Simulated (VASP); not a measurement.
Runs of VASP 6.6.1 on Fe. The structure is that of space group Pm-3m (No. 221), or close to it. The cells are those of the table. This isn't the form of Fe at room conditions, which is bcc.

| task | cell | k mesh | cutoff (eV) | gap on the mesh (eV) | pressure (GPa) | moment (μB) | relaxed volume (Å³/atom) |
| --- | --- | --- | --- | --- | --- | --- | --- |
| single point | a = 2.371 Å, 1 atom | 24 × 24 × 24 | 520 | none | -0.3 | 2.42 | - |
| relaxation of cell and atoms | relaxed from a = 2.362 Å, 1 atom | 24 × 24 × 24 | 600 | none | 0.0 | 2.41 | 13.28 |
| single point | a = 2.307 Å, 1 atom | 8 × 8 × 8 | 520 | none | (a) | (b) | - |
| single point | a = 2.362 Å, 1 atom | 8 × 8 × 8 | 520 | none | -0.3 | 2.27 | - |
| relaxation of cell and atoms | relaxed from a = 2.307 Å, 1 atom | 8 × 8 × 8 | 600 | none | -0.3 | 2.27 | 13.15 |

Alike in all rows: level PBE; potentials or basis VASP PAW PBE potentials, release 64 (Fe); spin collinear, ferromagnetic start; smearing gaussian 0.1 eV.

**Question.** Fill in the values left out.

**Answer.** (a) 11.2; (b) 2.19.

Caveats: the cell stands under pressure (at least some runs).

A gap of «none» marks levels without a gap at the run's occupations.

Wall-clock times: PBE single point (3 runs), 12 to 80 s each; PBE cell relaxation (2 runs), 23 s to 1.7 min each. They ran on one MPI rank of virtual AMD Turin. Launch command: `mpirun -np 1 vasp_std > vasp.out`. The times give a sense of scale, and aren't a controlled comparison. The hosts were shared with other jobs.
